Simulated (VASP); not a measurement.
# Fe (Im-3m) in VASP: a series of runs

Fe is run at these levels: PBE, r2SCAN; tasks: single point.

Everything below comes from runs of VASP 6.6.1. Logs are shortened: lines on timing, memory, paths and dates and some standing lists are left out, and cuts for length are marked.

**1. The cell of the first run**

It takes space group Im-3m (No. 229, cubic). The conventional cell has a = 2.886 Å, b = 2.886 Å, c = 2.886 Å, α = 90.00°, β = 90.00°, γ = 90.00°. Fe (site symmetry m-3m) has 14 Fe at 2.50 to 2.89 Å within 3.3 Å.

**2. Single point, PBE, collinear spin, ferromagnetic start**

File INCAR:

```
PREC = Accurate
ENCUT = 520
EDIFF = 1E-7
ISMEAR = 0
SIGMA = 0.05
LREAL = F
LASPH = T
NELM = 150
ALGO = Normal
ISIF = 2
LWAVE = F
LCHARG = T
ISPIN = 2
MAGMOM = 2.5
LORBIT = 11
LMAXMIX = 4
GGA = PE
LELF = T
LVHAR = T
NBANDS = 14
```

File KPOINTS:

```
Automatic mesh
0
Gamma
  10 10 10
```

File POSCAR:

```
Fe
1.0
   -1.4430000000      1.4430000000      1.4430000000
    1.4430000000     -1.4430000000      1.4430000000
    1.4430000000      1.4430000000     -1.4430000000
Fe
1
Direct
    0.0000000000      0.0000000000      0.0000000000
```

Potentials or basis: VASP PAW PBE potentials, release 64 (Fe).

On the command line:

```
cat potpaw_PBE.64/Fe/POTCAR > POTCAR
mpirun -np 1 vasp_std > vasp.out
```

OUTCAR:

```text
PREC = Accurate
   ENCUT = 520
   EDIFF = 1E-7
   ISMEAR = 0
   LREAL = F
   LASPH = T
   NELM = 150
   ISIF = 2
   ISPIN = 2
   LORBIT = 11
   GGA = PE

 ion  position               nearest neighbor table
   1  0.000  0.000  0.000-

  LATTYP: Found a body centered cubic cell.
 ALAT       =     2.8860000000

  Lattice vectors:

 A1 = (  -1.4430000000,   1.4430000000,   1.4430000000)
 A2 = (   1.4430000000,  -1.4430000000,   1.4430000000)
 A3 = (   1.4430000000,   1.4430000000,  -1.4430000000)

Analysis of symmetry for initial positions (statically):
=====================================================================
 Subroutine PRICEL returns:
 Original cell was already a primitive cell.

 Routine SETGRP: Setting up the symmetry group for a
 body centered cubic supercell.

 Subroutine GETGRP returns: Found 48 space group operations
 (whereof 48 operations were pure point group operations)
 out of a pool of 48 trial point group operations.

The static configuration has the point symmetry O_h .

Analysis of symmetry for dynamics (positions and initial velocities):
=====================================================================
 Subroutine PRICEL returns:
 Original cell was already a primitive cell.

 Routine SETGRP: Setting up the symmetry group for a
 body centered cubic supercell.

 Subroutine GETGRP returns: Found 48 space group operations
 (whereof 48 operations were pure point group operations)
 out of a pool of 48 trial point group operations.

The dynamic configuration has the point symmetry O_h .

Analysis of structural, dynamic, and magnetic symmetry:
=====================================================================
 Subroutine PRICEL returns:
 Original cell was already a primitive cell.

 Routine SETGRP: Setting up the symmetry group for a
 body centered cubic supercell.

 Subroutine GETGRP returns: Found 48 space group operations
 (whereof 48 operations were pure point group operations)
 out of a pool of 48 trial point group operations.

The overall configuration has the point symmetry O_h .

 Subroutine INISYM returns: Found 48 space group operations
 (whereof 48 operations are pure point group operations),
 and found     1 'primitive' translations

----------------------------------------------------------------------------------------

                                     Primitive cell

  volume of cell :      12.0187

  direct lattice vectors                    reciprocal lattice vectors
    -1.443000000  1.443000000  1.443000000     0.000000000  0.346500347  0.346500347
     1.443000000 -1.443000000  1.443000000     0.346500347  0.000000000  0.346500347
     1.443000000  1.443000000 -1.443000000     0.346500347  0.346500347  0.000000000

  length of vectors
     2.499349315  2.499349315  2.499349315     0.490025489  0.490025489  0.490025489

  position of ions in fractional coordinates (direct lattice)
     0.000000000  0.000000000  0.000000000

  ion indices of the primitive-cell ions
   primitive index   ion index
                 1           1

----------------------------------------------------------------------------------------

 KPOINTS: Automatic mesh

Automatic generation of k-mesh.
 Grid dimensions read from file:
 generate k-points for:   10   10   10

 Generating k-lattice:

  Cartesian coordinates                     Fractional coordinates (reciprocal lattice)
     0.000000000  0.034650035  0.034650035     0.100000000  0.000000000  0.000000000
     0.034650035  0.000000000  0.034650035     0.000000000  0.100000000  0.000000000
     0.034650035  0.034650035  0.000000000     0.000000000  0.000000000  0.100000000

  Length of vectors
     0.049002549  0.049002549  0.049002549

  Shift w.r.t. Gamma in fractional coordinates (k-lattice)
     0.000000000  0.000000000  0.000000000

 Subroutine IBZKPT returns following result:
 ===========================================

 Found     47 irreducible k-points:

 Following reciprocal coordinates:
            Coordinates               Weight
  0.000000  0.000000  0.000000      1.000000
  0.100000  0.000000  0.000000     12.000000
  0.200000  0.000000  0.000000     12.000000
  0.300000  0.000000  0.000000     12.000000
  0.400000  0.000000  0.000000     12.000000
  0.500000  0.000000  0.000000      6.000000
[... 16 lines left out ...]
  0.300000  0.300000  0.100000      8.000000
 -0.300000  0.300000  0.100000     24.000000
 [... further k-points ...]
   k-points           NKPTS =     47   k-points in BZ     NKDIM =     47   number of bands    NBANDS=     14
   number of dos      NEDOS =    301   number of ions     NIONS =      1
   total plane-waves  NPLWV =   8000
   dimension x,y,z NGX =    20 NGY =   20 NGZ =   20
   dimension x,y,z NGXF=    40 NGYF=   40 NGZF=   40
   ions per type =               1
   NGX,Y,Z   is equivalent  to a cutoff of  13.30, 13.30, 13.30 a.u.
   NGXF,Y,Z  is equivalent  to a cutoff of  26.61, 26.61, 26.61 a.u.
 SYSTEM =  unknown system
   PREC   = accura    normal or accurate (medium, high low for compatibility)
   ISTART =      0    job   : 0-new  1-cont  2-samecut
   ICHARG =      2    charge: 1-file 2-atom 10-const
   ISPIN  =      2    spin polarized calculation?
   LNONCOLLINEAR =      F non collinear calculations
   LSORBIT =      F    spin-orbit coupling
   LASPH  =      T    aspherical Exc in radial PAW
   ENCUT  =  520.0 eV  38.22 Ry    6.18 a.u.   4.65  4.65  4.65*2*pi/ulx,y,z
   NELM   =    150;   NELMIN=  2; NELMDL= -5     # of ELM steps
   EDIFF  = 0.1E-06   stopping-criterion for ELM
   LREAL  =      F    real-space projection
   EDIFFG = 0.1E-05   stopping-criterion for IOM
   NSW    =      0    number of steps for IOM
   IBRION =     -1    ionic relax: 0-MD 1-quasi-New 2-CG
   NFREE  =      0    steps in history (QN), initial steepest desc. (CG)
   ISIF   =      2    stress and relaxation
   ISYM   =      2    0-nonsym 1-usesym 2-fastsym
   POTIM  = 0.5000    time-step for ionic-motion
   TEBEG  =    0.0;   TEEND  =   0.0 temperature during run
   PSTRESS=    0.0 pullay stress
   NELECT =       8.0000    total number of electrons
   NUPDOWN=      -1.0000    fix difference up-down
   EMIN   =  10.00;   EMAX   =-10.00  energy-range for DOS
   EFERMI =   0.00;   METHOD = LEGACY
   ISMEAR =     0;   SIGMA  =   0.05  broadening in eV -4-tet -1-fermi 0-gaus
   EFERMI_NEDOS =   21; number of points for ismear=-14 and -15
   IALGO  =     38    algorithm
   IMIX   =      4    mixing-type and parameters
     AMIX     =   0.40;   BMIX     =  1.00
     AMIX_MAG =   1.60;   BMIX_MAG =  1.00
  volume/ion in A,a.u.               =      12.02        81.11
  Fermi-wavevector in a.u.,A,eV,Ry     =   1.429394  2.701162 27.798962  2.043166
  Thomas-Fermi vector in A             =   2.549352
   LORBIT       =     11    0 simple, 1 ext, 2 COOP (PROOUT), +10 PAW based schemes
   GGA     = PE    functional components
   LHFCALC =     F    Hartree Fock is set to
   AEXX    =    0.0000 exact exchange contribution
   IVDW    =     0    specifies the selected vdW correction
   LEPSILON=     F    determine dielectric tensor
   LRPA    =     F    only Hartree local field effects (RPA)
 spin polarized calculation
 Gauss-broadening in eV      SIGMA  =   0.05
  energy-cutoff  :      520.00
  volume of cell :       12.02
 maximum number of plane-waves:       335
   NGX =  9   NGY =  9   NGZ =  9

 number of electron       7.9999995 magnetization       2.1612368

 Free energy of the ion-electron system (eV)
  ---------------------------------------------------
  ext. energy  EPLUGINS =         0.00000000
  ---------------------------------------------------
  free energy    TOTEN  =        -8.22086932 eV

  energy without entropy =       -8.21872999  energy(sigma->0) =       -8.21979965

 E-fermi :   5.1837     XC(G=0): -12.8046

 val. band max:        5.1825356326   @ k =  -0.1000   0.1000   0.1000
 cond. band min:       5.1871537546   @ k =  -0.4000   0.5000   0.3000
 fundamental gap:      0.0046181220
 Fermi energy:         5.1837061857

 spin component 1

 k-point     1 :       0.0000    0.0000    0.0000
  band No.  band energies     occupation
      1      -2.8168      1.00000
      2       3.0658      1.00000
      3       3.0658      1.00000
      4       3.0658      1.00000
      5       4.1449      1.00000
      6       4.1449      1.00000
      7      29.7638      0.00000
      8      29.7638      0.00000
      9      29.7638      0.00000
     10      34.4811      0.00000
     11      34.4811      0.00000
     12      36.4818      0.00000
     13      36.4818      0.00000
     14      36.4823      0.00000
[... 375 lines left out ...]
 k-point    24 :      -0.3000    0.3000    0.1000
  band No.  band energies     occupation
      1       0.2870      1.00000
      2       2.6172      1.00000
      3       2.8239      1.00000
      4       3.8798      1.00000
      5       4.5332      1.00000
      6       4.6423      1.00000
      7      18.4852      0.00000
      8      24.3459      0.00000
      9      24.5377      0.00000
     10      30.8011      0.00000
     11      31.3612      0.00000
     12      34.0343      0.00000
     13      43.1461      0.00000
     14      43.2156      0.00000

 [... further k-points ...]

 spin component 2

 k-point     1 :       0.0000    0.0000    0.0000
  band No.  band energies     occupation
      1      -2.7161      1.00000
      2       4.9551      1.00000
      3       4.9552      1.00000
      4       4.9553      1.00000
      5       6.9017      0.00000
      6       6.9019      0.00000
      7      29.4294      0.00000
      8      29.4294      0.00000
      9      29.4294      0.00000
     10      34.6072      0.00000
     11      34.6072      0.00000
     12      37.0587      0.00000
     13      37.0587      0.00000
     14      37.0587      0.00000
[... 375 lines left out ...]
 k-point    24 :      -0.3000    0.3000    0.1000
  band No.  band energies     occupation
      1       0.6710      1.00000
      2       4.3853      1.00000
      3       4.5798      1.00000
      4       6.1925      0.00000
      5       6.5814      0.00000
      6       7.3006      0.00000
      7      19.1764      0.00000
      8      24.5330      0.00000
      9      25.0694      0.00000
     10      31.1671      0.00000
     11      31.7365      0.00000
     12      34.3626      0.00000
     13      43.3533      0.00000
     14      43.4808      0.00000

 [... further k-points ...]
[... 5 lines left out ...]
  --------------------------------------------------------------------------------------
  -------------------------------------------------------------------------------------
  Total       -0.8631944     -0.8631944     -0.8631944     -0.0000000     -0.0000000      0.0000000
  in kB     -115.0694900   -115.0694900   -115.0694900     -0.0000000     -0.0000000      0.0000000
  external PRESSURE =    -115.0694900 kB  Pullay stress =       0.0000000 kB

 VOLUME and BASIS-vectors are now :
 -----------------------------------------------------------------------------
  energy-cutoff  :      520.00
  volume of cell :       12.02
      direct lattice vectors                 reciprocal lattice vectors
    -1.443000000  1.443000000  1.443000000     0.000000000  0.346500347  0.346500347
     1.443000000 -1.443000000  1.443000000     0.346500347  0.000000000  0.346500347
     1.443000000  1.443000000 -1.443000000     0.346500347  0.346500347  0.000000000

 POSITION                                       TOTAL-FORCE (eV/Angst)
 -----------------------------------------------------------------------------------
      0.00000      0.00000      0.00000         0.000000      0.000000      0.000000
 -----------------------------------------------------------------------------------
    total drift:                                0.000000      0.000000      0.000000

  FREE ENERGIE OF THE ION-ELECTRON SYSTEM (eV)
  ---------------------------------------------------
  free  energy   TOTEN  =        -8.2208693231 eV

  energy  without entropy=       -8.2187299868  energy(sigma->0) =       -8.21979965

 total charge

# of ion       s       p       d       tot
------------------------------------------
    1        0.461   0.496   6.198   7.155

 magnetization (x)

# of ion       s       p       d       tot
------------------------------------------
    1       -0.016  -0.066   2.260   2.178
```

It took 17 s on 1 thread of Intel Xeon Platinum 8559C (Emerald Rapids), shared host; peak memory 0.13 GiB.

What came out:

* Free energy: -8.2209 eV
* Pressure: -11.5 GPa
* Net moment: 2.16 μB per cell
* Site moments: Fe +2.18 μB
* Valence electrons inside the program's atomic spheres: Fe 7.16

Caveat: the cell stands under tension.

**3. Single point, r2SCAN**

This run uses another cell than the first one, of 11.80 Å³/atom.

File POSCAR:

```
Fe
1.0
   -1.4341180426      1.4341180426      1.4341180426
    1.4341180426     -1.4341180426      1.4341180426
    1.4341180426      1.4341180426     -1.4341180426
Fe
1
Direct
    0.0000000000      0.0000000000      0.0000000000
```

File INCAR.step1:

```
SYSTEM = Fe
ALGO = Normal ; EDIFF = 1E-4
ENCUT = 520 ; GGA = PE
ISMEAR = 0 ; LASPH = .True.
LCHARG = .False. ; LREAL = .False.
LWAVE = .True. ; NBANDS = 10
NELM = 80 ; PREC = Accurate
SIGMA = 0.05
```

File INCAR.step2:

```
SYSTEM = Fe
ALGO = Normal ; EDIFF = 1E-7
ENCUT = 520 ; ISIF = 2
ISMEAR = 0 ; ISTART = 1
LASPH = .True. ; LCHARG = .True.
LELF = .True. ; LMIXTAU = .True.
LREAL = .False. ; LVHAR = .True.
LWAVE = .False. ; METAGGA = R2SCAN
NBANDS = 10 ; NELM = 80
PREC = Accurate ; SIGMA = 0.05
```

File KPOINTS:

```
k-points
0
Gamma
  22 22 22
  0 0 0
```

Potentials or basis: VASP PAW PBE potentials, release 64 (Fe).

On the command line:

```
cat potpaw_PBE.64/Fe/POTCAR > POTCAR
cp INCAR.step1 INCAR
mpirun -np 1 vasp_std > vasp.out
cp INCAR.step2 INCAR
mpirun -np 1 vasp_std > vasp.out
```

Run time: 1.9 min. Hardware: 1 thread of Intel Xeon Platinum 8559C (Emerald Rapids), shared host; peak memory 0.15 GiB.

It converged, with:

```
Free energy            : -13.1155 eV
Pressure               : -31.4 GPa
Band gap on the k mesh : zero (bands 4 and 5 overlap by 1.74 eV)
```

Levels at points of the mesh, in eV from the Fermi level:
```
           k point  band 1  band 2  band 3  band 4  band 5  band 6  band 7  band 8
(0.00, 0.00, 0.00)   -8.69   -1.67   -1.67   -1.67    0.03    0.03   25.64   25.64
(0.50, 0.00, 0.00)   -4.46   -2.80   -0.05    0.23    0.37    1.04    7.74   18.85
(0.50, 0.50, 0.50)   -4.05   -4.05    0.77    0.77    0.77   10.16   10.16   10.16
```

Caveat: the cell stands under tension; the PAW data sets were made with another functional, which shifts forces and pressure a little; the run has no spin polarisation.

**4. Single point, r2SCAN, collinear spin, ferromagnetic start**

File POSCAR:

```
Fe
1.0
    2.8682360852      0.0000000000      0.0000000000
    0.0000000000      2.8682360852      0.0000000000
    0.0000000000      0.0000000000      2.8682360852
Fe
2
Direct
    0.0000000000      0.0000000000      0.0000000000
    0.5000000000      0.5000000000      0.5000000000
```

File INCAR.step1:

```
SYSTEM = Fe
ALGO = Normal
EDIFF = 1E-4
ENCUT = 520
GGA = PE
ISMEAR = 0
ISPIN = 2
LASPH = .TRUE.
LCHARG = .FALSE.
LMAXMIX = 4
LREAL = .FALSE.
LWAVE = .TRUE.
MAGMOM = 2.5 2.5
NBANDS = 19
NELM = 150
PREC = Accurate
SIGMA = 0.05
```

File INCAR.step2:

```
SYSTEM = Fe
ALGO = Normal
EDIFF = 1E-7
ENCUT = 520
ISIF = 2
ISMEAR = 0
ISPIN = 2
ISTART = 1
LASPH = .TRUE.
LCHARG = .FALSE.
LMAXMIX = 4
LMIXTAU = .TRUE.
LORBIT = 11
LREAL = .FALSE.
LWAVE = .FALSE.
MAGMOM = 2.5 2.5
METAGGA = R2SCAN
NBANDS = 19
NELM = 150
PREC = Accurate
SIGMA = 0.05
```

File KPOINTS:

```
k-points
0
G
  12 12 12
  0 0 0
```

On the command line:

```
cat potpaw_PBE.64/Fe/POTCAR > POTCAR
cp INCAR.step1 INCAR
mpirun -np 1 vasp_std > vasp.out
cp INCAR.step2 INCAR
mpirun -np 1 vasp_std > vasp.out
```

Wall time 2.1 min (1 thread of Intel Xeon Platinum 8559C (Emerald Rapids), shared host); peak memory 0.19 GiB.

It converged, with:

```
Free energy                                           : -28.7165 eV
Pressure                                              : 0.1 GPa
Net moment                                            : 5.35 μB per cell
Site moments                                          : Fe +2.75 μB
Valence electrons inside the program's atomic spheres : Fe 7.19
```

Levels at points of the mesh, in eV from the Fermi level:
Spin up:
| k point | band 9 | band 10 | band 11 | band 12 | band 13 | band 14 |
| --- | --- | --- | --- | --- | --- | --- |
| (0.00, 0.00, 0.00) | -0.82 | -0.82 | -0.82 | 9.92 | 9.92 | 9.92 |
| (0.50, 0.00, 0.00) | -1.98 | -1.98 | -0.43 | -0.43 | 16.94 | 16.94 |
| (0.50, 0.50, 0.00) | -0.57 | -0.57 | 0.56 | 0.56 | 6.84 | 6.84 |
| (0.50, 0.50, 0.50) | -1.69 | -1.69 | 8.39 | 8.39 | 8.39 | 8.39 |
Spin down:
| k point | band 3 | band 4 | band 5 | band 6 | band 7 | band 8 | band 9 | band 10 |
| --- | --- | --- | --- | --- | --- | --- | --- | --- |
| (0.00, 0.00, 0.00) | -2.66 | 0.38 | 0.38 | 0.38 | 2.57 | 2.57 | 3.11 | 3.11 |
| (0.50, 0.00, 0.00) | -0.14 | -0.14 | 0.66 | 0.66 | 0.66 | 0.66 | 1.71 | 1.71 |
| (0.50, 0.50, 0.00) | -1.03 | -1.03 | -0.01 | -0.01 | 2.40 | 2.40 | 2.85 | 2.85 |
| (0.50, 0.50, 0.50) | -1.57 | -1.57 | -1.57 | -1.57 | 2.91 | 2.91 | 2.91 | 2.91 |

Caveat: the PAW data sets were made with another functional, which shifts forces and pressure a little.

**5. Single point, r2SCAN, collinear spin, antiferromagnetic start**

POSCAR is that of step 4.

File INCAR.step1:

```
PREC = Accurate ; ENCUT = 520
ISMEAR = 0 ; SIGMA = 0.05
LREAL = F ; LASPH = T
NELM = 150 ; ISPIN = 2
MAGMOM = 2.5 -2.5 ; LMAXMIX = 4
NBANDS = 19 ; GGA = PE
ALGO = Normal ; EDIFF = 1E-4
LWAVE = T ; LCHARG = F
```

File INCAR.step2:

```
PREC = Accurate ; ENCUT = 520
EDIFF = 1E-6 ; ISMEAR = 0
SIGMA = 0.05 ; LREAL = F
LASPH = T ; NELM = 150
ALGO = Normal ; ISIF = 2
LWAVE = F ; LCHARG = T
ISPIN = 2 ; MAGMOM = 2.5 -2.5
LORBIT = 11 ; LMAXMIX = 4
METAGGA = R2SCAN ; LMIXTAU = T
LELF = T ; LVHAR = T
NBANDS = 19 ; ISTART = 1
```

File KPOINTS:

```
Automatic mesh
0
Gamma
  12 12 12
```

On the command line:

```
cat potpaw_PBE.64/Fe/POTCAR > POTCAR
cp INCAR.step1 INCAR
mpirun -np 1 vasp_std > vasp.out
cp INCAR.step2 INCAR
mpirun -np 1 vasp_std > vasp.out
```

Wall time 2.1 min (1 thread of Intel Xeon Platinum 8559C (Emerald Rapids), shared host); peak memory 0.19 GiB.

Results (log left out):

```yaml
Free_energy: -27.2927 eV
Pressure: 1.8 GPa
Band_gap_on_the_k_mesh: zero (filled and empty bands overlap)
Net_moment: 0.00 μB per cell
Site_moments: Fe +2.37, -2.37 μB
Valence_electrons_inside_the_program's_atomic_spheres: Fe 7.21
```

Levels at points of the mesh, in eV from the Fermi level:
Spin up:
| k point | band 5 | band 6 | band 7 | band 8 | band 9 | band 10 | band 11 | band 12 |
| --- | --- | --- | --- | --- | --- | --- | --- | --- |
| (0.00, 0.00, 0.00) | -2.56 | -2.56 | 0.46 | 0.46 | 0.74 | 0.74 | 0.74 | 9.41 |
| (0.50, 0.00, 0.00) | -2.74 | -2.02 | -1.08 | -0.78 | -0.78 | -0.43 | 0.15 | 2.78 |
| (0.50, 0.50, 0.00) | -2.32 | -1.44 | -0.29 | -0.29 | 0.86 | 0.86 | 1.03 | 2.28 |
| (0.50, 0.50, 0.50) | -2.69 | -2.69 | -2.29 | -2.29 | 2.33 | 2.33 | 8.27 | 8.27 |
Spin down:
```csv
k point,band 5,band 6,band 7,band 8,band 9,band 10,band 11,band 12
"(0.00, 0.00, 0.00)",-2.56,-2.56,0.46,0.46,0.74,0.74,0.74,9.41
"(0.50, 0.00, 0.00)",-2.74,-2.02,-1.08,-0.78,-0.78,-0.43,0.15,2.78
"(0.50, 0.50, 0.00)",-2.32,-1.44,-0.29,-0.29,0.86,0.86,1.03,2.28
"(0.50, 0.50, 0.50)",-2.69,-2.69,-2.29,-2.29,2.33,2.33,8.27,8.27
```

Caveat: the antiferromagnetic order is the one typed at the start, and another may lie lower; the PAW data sets were made with another functional, which shifts forces and pressure a little.

(Continued in part 2 of 2.)

The gap in the log of VASP goes by the Fermi energy; the results here count the filled bands.